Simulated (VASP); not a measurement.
# BiRh2 (Fm-3m) in VASP: single point with r2SCAN

Aim: the single point of BiRh2 with r2SCAN.

Everything below comes from runs of VASP 6.6.1. Logs are shortened: lines on timing, memory, paths and dates and some standing lists are left out, and cuts for length are marked.

### 1 The cell of the first run

Symmetry: Fm-3m, No. 225, cubic system. Conventional cell: a = 6.123 Å, b = 6.123 Å, c = 6.123 Å, α = 90.00°, β = 90.00°, γ = 90.00°. Within 3.5 Å of Bi (site symmetry m-3m) lie 8 Rh at 2.65 Å. Within 3.5 Å of Rh (site symmetry -43m) lie 4 Bi at 2.65 Å and 6 Rh at 3.06 Å.

### 2 Single point, r2SCAN

POSCAR reads:

```
BiRh2
1.0
    0.0000000000      3.0615240000      3.0615240000
    3.0615240000      0.0000000000      3.0615240000
    3.0615240000      3.0615240000      0.0000000000
Bi Rh
1 2
Direct
    0.0000000000      0.0000000000      0.0000000000
    0.2500000000      0.2500000000      0.2500000000
    0.7500000000      0.7500000000      0.7500000000
```

INCAR.step1 reads:

```
SYSTEM = BiRh2
PREC = Accurate
ENCUT = 550
ISMEAR = -1
SIGMA = 0.0269
LREAL = .FALSE.
LASPH = .TRUE.
NELM = 120
NBANDS = 30
GGA = PE
ALGO = Normal
EDIFF = 1E-5
LWAVE = .TRUE.
LCHARG = .FALSE.
GGA_COMPAT = .FALSE.
```

INCAR.step2 reads:

```
SYSTEM = BiRh2
PREC = Accurate
ENCUT = 550
EDIFF = 1E-6
ISMEAR = -1
SIGMA = 0.0269
LREAL = .FALSE.
LASPH = .TRUE.
NELM = 120
ALGO = Normal
ISIF = 2
LWAVE = .FALSE.
LCHARG = .TRUE.
METAGGA = R2SCAN
LMIXTAU = .TRUE.
LELF = .TRUE.
LVHAR = .TRUE.
NBANDS = 30
ISTART = 1
GGA_COMPAT = .FALSE.
```

KPOINTS reads:

```
regular mesh
0
G
  5 5 5
  0 0 0
```

Potentials or basis: VASP PAW PBE potentials, release 64 (Bi_d, Rh_pv).

Command:

```bash
$ cat potpaw_PBE.64/Bi_d/POTCAR potpaw_PBE.64/Rh_pv/POTCAR > POTCAR
$ cp INCAR.step1 INCAR
$ mpirun -np 1 vasp_std > vasp.out
$ cp INCAR.step2 INCAR
$ mpirun -np 1 vasp_std > vasp.out
```

OUTCAR:

```text
SYSTEM = BiRh2
   PREC = Accurate
   ENCUT = 550
   EDIFF = 1E-6
   ISMEAR = -1
   LREAL = .FALSE.
   LASPH = .TRUE.
   NELM = 120
   ISIF = 2
   METAGGA = R2SCAN
   ISTART = 1

 ion  position               nearest neighbor table
   1  0.000  0.000  0.000-   3 2.65   3 2.65   3 2.65   2 2.65   2 2.65   2 2.65   3 2.65   2 2.65

   2  0.250  0.250  0.250-   1 2.65   1 2.65   1 2.65   1 2.65   3 3.06   3 3.06   3 3.06   3 3.06
                             3 3.06   3 3.06
   3  0.750  0.750  0.750-   1 2.65   1 2.65   1 2.65   1 2.65   2 3.06   2 3.06   2 3.06   2 3.06
                             2 3.06   2 3.06

  LATTYP: Found a face centered cubic cell.
 ALAT       =     6.1230480000

  Lattice vectors:

 A1 = (   0.0000000000,   3.0615240000,   3.0615240000)
 A2 = (   3.0615240000,   0.0000000000,   3.0615240000)
 A3 = (   3.0615240000,   3.0615240000,   0.0000000000)

Analysis of symmetry for initial positions (statically):
=====================================================================
 Subroutine PRICEL returns:
 Original cell was already a primitive cell.

 Routine SETGRP: Setting up the symmetry group for a
 face centered cubic supercell.

 Subroutine GETGRP returns: Found 48 space group operations
 (whereof 48 operations were pure point group operations)
 out of a pool of 48 trial point group operations.

The static configuration has the point symmetry O_h .

Analysis of symmetry for dynamics (positions and initial velocities):
=====================================================================
 Subroutine PRICEL returns:
 Original cell was already a primitive cell.

 Routine SETGRP: Setting up the symmetry group for a
 face centered cubic supercell.

 Subroutine GETGRP returns: Found 48 space group operations
 (whereof 48 operations were pure point group operations)
 out of a pool of 48 trial point group operations.

The dynamic configuration has the point symmetry O_h .

 Subroutine INISYM returns: Found 48 space group operations
 (whereof 48 operations are pure point group operations),
 and found     1 'primitive' translations

----------------------------------------------------------------------------------------

                                     Primitive cell

  volume of cell :      57.3909

  direct lattice vectors                    reciprocal lattice vectors
     0.000000000  3.061524000  3.061524000    -0.163317354  0.163317354  0.163317354
     3.061524000  0.000000000  3.061524000     0.163317354 -0.163317354  0.163317354
     3.061524000  3.061524000  0.000000000     0.163317354  0.163317354 -0.163317354

  length of vectors
     4.329648762  4.329648762  4.329648762     0.282873956  0.282873956  0.282873956

  position of ions in fractional coordinates (direct lattice)
     0.000000000  0.000000000  0.000000000
     0.250000000  0.250000000  0.250000000
     0.750000000  0.750000000  0.750000000

  ion indices of the primitive-cell ions
   primitive index   ion index
                 1           1
                 2           2
                 3           3

----------------------------------------------------------------------------------------

 KPOINTS: regular mesh

Automatic generation of k-mesh.
 Grid dimensions read from file:
 generate k-points for:    5    5    5

 Generating k-lattice:

  Cartesian coordinates                     Fractional coordinates (reciprocal lattice)
    -0.032663471  0.032663471  0.032663471     0.200000000  0.000000000  0.000000000
     0.032663471 -0.032663471  0.032663471     0.000000000  0.200000000  0.000000000
     0.032663471  0.032663471 -0.032663471     0.000000000  0.000000000  0.200000000

  Length of vectors
     0.056574791  0.056574791  0.056574791

  Shift w.r.t. Gamma in fractional coordinates (k-lattice)
     0.000000000  0.000000000  0.000000000

 Subroutine IBZKPT returns following result:
 ===========================================

 Found     10 irreducible k-points:

 Following reciprocal coordinates:
            Coordinates               Weight
  0.000000  0.000000  0.000000      1.000000
  0.200000  0.000000  0.000000      8.000000
  0.400000  0.000000  0.000000      8.000000
  0.200000  0.200000  0.000000      6.000000
  0.400000  0.200000  0.000000     24.000000
 -0.400000  0.200000  0.000000     24.000000
 -0.200000  0.200000  0.000000     12.000000
  0.400000  0.400000  0.000000      6.000000
 -0.400000  0.400000  0.000000     12.000000
 -0.400000  0.400000  0.200000     24.000000
   k-points           NKPTS =     10   k-points in BZ     NKDIM =     10   number of bands    NBANDS=     30
   number of dos      NEDOS =    301   number of ions     NIONS =      3
   total plane-waves  NPLWV =  46656
   dimension x,y,z NGX =    36 NGY =   36 NGZ =   36
   dimension x,y,z NGXF=    72 NGYF=   72 NGZF=   72
   ions per type =               1   2
   NGX,Y,Z   is equivalent  to a cutoff of  13.82, 13.82, 13.82 a.u.
   NGXF,Y,Z  is equivalent  to a cutoff of  27.65, 27.65, 27.65 a.u.
 SYSTEM =  BiRh2
   PREC   = accura    normal or accurate (medium, high low for compatibility)
   ISTART =      1    job   : 0-new  1-cont  2-samecut
   ICHARG =      0    charge: 1-file 2-atom 10-const
   ISPIN  =      1    spin polarized calculation?
   LNONCOLLINEAR =      F non collinear calculations
   LSORBIT =      F    spin-orbit coupling
   LASPH  =      T    aspherical Exc in radial PAW
   ENCUT  =  550.0 eV  40.42 Ry    6.36 a.u.   8.28  8.28  8.28*2*pi/ulx,y,z
   NELM   =    120;   NELMIN=  2; NELMDL=  0     # of ELM steps
   EDIFF  = 0.1E-05   stopping-criterion for ELM
   LREAL  =      F    real-space projection
   EDIFFG = 0.1E-04   stopping-criterion for IOM
   NSW    =      0    number of steps for IOM
   IBRION =     -1    ionic relax: 0-MD 1-quasi-New 2-CG
   NFREE  =      0    steps in history (QN), initial steepest desc. (CG)
   ISIF   =      2    stress and relaxation
   ISYM   =      2    0-nonsym 1-usesym 2-fastsym
   POTIM  = 0.5000    time-step for ionic-motion
   TEBEG  =    0.0;   TEEND  =   0.0 temperature during run
   PSTRESS=    0.0 pullay stress
   NELECT =      45.0000    total number of electrons
   NUPDOWN=      -1.0000    fix difference up-down
   EMIN   =  10.00;   EMAX   =-10.00  energy-range for DOS
   EFERMI =   0.00;   METHOD = LEGACY
   ISMEAR =    -1;   SIGMA  =   0.03  broadening in eV -4-tet -1-fermi 0-gaus
   EFERMI_NEDOS =   21; number of points for ismear=-14 and -15
   IALGO  =     38    algorithm
   IMIX   =      4    mixing-type and parameters
     AMIX     =   0.40;   BMIX     =  1.00
     AMIX_MAG =   1.60;   BMIX_MAG =  1.00
  volume/ion in A,a.u.               =      19.13       129.10
  Fermi-wavevector in a.u.,A,eV,Ry     =   1.509610  2.852749 31.006607  2.278921
  Thomas-Fermi vector in A             =   2.619909
   LORBIT       =      0    0 simple, 1 ext, 2 COOP (PROOUT), +10 PAW based schemes
   METAGGA = R2SCAN    functional components
   LHFCALC =     F    Hartree Fock is set to
   AEXX    =    0.0000 exact exchange contribution
   IVDW    =     0    specifies the selected vdW correction
   LEPSILON=     F    determine dielectric tensor
   LRPA    =     F    only Hartree local field effects (RPA)
 non-spin polarized calculation
  energy-cutoff  :      550.00
  volume of cell :       57.39
 maximum number of plane-waves:      1694
 NGX is ok and might be reduce to    36

 number of electron      45.0000002 magnetization

 Free energy of the ion-electron system (eV)
  ---------------------------------------------------
  ext. energy  EPLUGINS =         0.00000000
  ---------------------------------------------------
  free energy    TOTEN  =      -106.45121374 eV

  energy without entropy =     -106.44428350  energy(sigma->0) =     -106.44774862

 E-fermi :   9.3788     XC(G=0): -12.9545

 val. band max:        8.9595387021   @ k =   0.2000   0.0000   0.0000
 cond. band min:       9.3954194783   @ k =   0.4000   0.2000   0.0000
 fundamental gap:      0.4358807763
 Fermi energy:         9.3788334586

 k-point     1 :       0.0000    0.0000    0.0000
  band No.  band energies     occupation
      1     -37.9533      2.00000
      2     -37.9533      2.00000
      3     -37.9533      2.00000
      4     -37.8571      2.00000
      5     -37.8571      2.00000
      6     -37.8571      2.00000
[... 22 lines left out ...]
     29      15.2017      0.00000
     30      19.1125      0.00000

 k-point     2 :       0.2000    0.0000    0.0000
  band No.  band energies     occupation
      1     -37.9442      2.00000
      2     -37.9442      2.00000
      3     -37.9439      2.00000
      4     -37.8683      2.00000
      5     -37.8664      2.00000
      6     -37.8664      2.00000
[... 22 lines left out ...]
     29      16.5382      0.00000
     30      19.2011      0.00000

 k-point     3 :       0.4000    0.0000    0.0000
  band No.  band energies     occupation
      1     -37.9215      2.00000
      2     -37.9204      2.00000
      3     -37.9204      2.00000
      4     -37.8935      2.00000
      5     -37.8907      2.00000
      6     -37.8907      2.00000
[... 22 lines left out ...]
     29      17.4759      0.00000
     30      20.4554      0.00000

 k-point     4 :       0.2000    0.2000    0.0000
  band No.  band energies     occupation
      1     -37.9564      2.00000
      2     -37.9564      2.00000
      3     -37.9136      2.00000
      4     -37.8991      2.00000
      5     -37.8543      2.00000
      6     -37.8543      2.00000
[... 154 lines left out ...]
     29      21.2583      0.00000
     30      21.3093      0.00000

 k-point     9 :      -0.4000    0.4000    0.0000
  band No.  band energies     occupation
      1     -37.9752      2.00000
      2     -37.9533      2.00000
      3     -37.9521      2.00000
      4     -37.8591      2.00000
      5     -37.8588      2.00000
      6     -37.8397      2.00000
[... 22 lines left out ...]
     29      20.4759      0.00000
     30      20.6738      0.00000

 k-point    10 :      -0.4000    0.4000    0.2000
  band No.  band energies     occupation
      1     -37.9672      2.00000
      2     -37.9606      2.00000
      3     -37.9223      2.00000
      4     -37.8893      2.00000
      5     -37.8529      2.00000
      6     -37.8458      2.00000
[... 22 lines left out ...]
     29      20.1616      0.00000
     30      21.5862      0.00000

------------------------ aborting loop because EDIFF is reached ----------------------------------------

  FORCE on cell =-STRESS in cart. coord.  units (eV):
  Direction    XX          YY          ZZ          XY          YZ          ZX
  --------------------------------------------------------------------------------------
  -------------------------------------------------------------------------------------
  Total        1.2473988      1.2473988      1.2473988      0.0000000     -0.0000000     -0.0000000
  in kB       34.8235382     34.8235382     34.8235382      0.0000000     -0.0000000     -0.0000000
  external PRESSURE =      34.8235382 kB  Pullay stress =       0.0000000 kB

 VOLUME and BASIS-vectors are now :
 -----------------------------------------------------------------------------
  energy-cutoff  :      550.00
  volume of cell :       57.39
      direct lattice vectors                 reciprocal lattice vectors
     0.000000000  3.061524000  3.061524000    -0.163317354  0.163317354  0.163317354
     3.061524000  0.000000000  3.061524000     0.163317354 -0.163317354  0.163317354
     3.061524000  3.061524000  0.000000000     0.163317354  0.163317354 -0.163317354

 POSITION                                       TOTAL-FORCE (eV/Angst)
 -----------------------------------------------------------------------------------
      0.00000      0.00000      0.00000        -0.000000     -0.000000     -0.000000
      1.53076      1.53076      1.53076        -0.000000     -0.000000      0.000000
      4.59229      4.59229      4.59229         0.000000      0.000000     -0.000000
 -----------------------------------------------------------------------------------
    total drift:                                0.000000      0.000000      0.000000

  FREE ENERGIE OF THE ION-ELECTRON SYSTEM (eV)
  ---------------------------------------------------
  free  energy   TOTEN  =      -106.4512137449 eV

  energy  without entropy=     -106.4442835027  energy(sigma->0) =     -106.44774862
```

Wall time 99 s (1 thread of Intel Xeon 8481C, shared host); peak memory 0.22 GiB.

Results:

| Item | Value |
| --- | --- |
| Free energy | -106.4512 eV |
| Pressure | 3.5 GPa |
| Band gap on the k mesh | zero (an odd number of electrons rules out a gap without spin polarisation) |

Levels at points of the mesh, in eV from the Fermi level:
```csv
k point,band 19,band 20,band 21,band 22,band 23,band 24,band 25,band 26
"(0.00, 0.00, 0.00)",-0.81,-0.81,0.19,0.19,2.18,5.18,5.18,5.18
```

Caveat: the cell stands under pressure; the PAW data sets were made with another functional, which shifts forces and pressure a little; spin-orbit coupling is left out, which moves the levels of the heavy elements.

The gap in the log of VASP goes by the Fermi energy; the results here count the filled bands.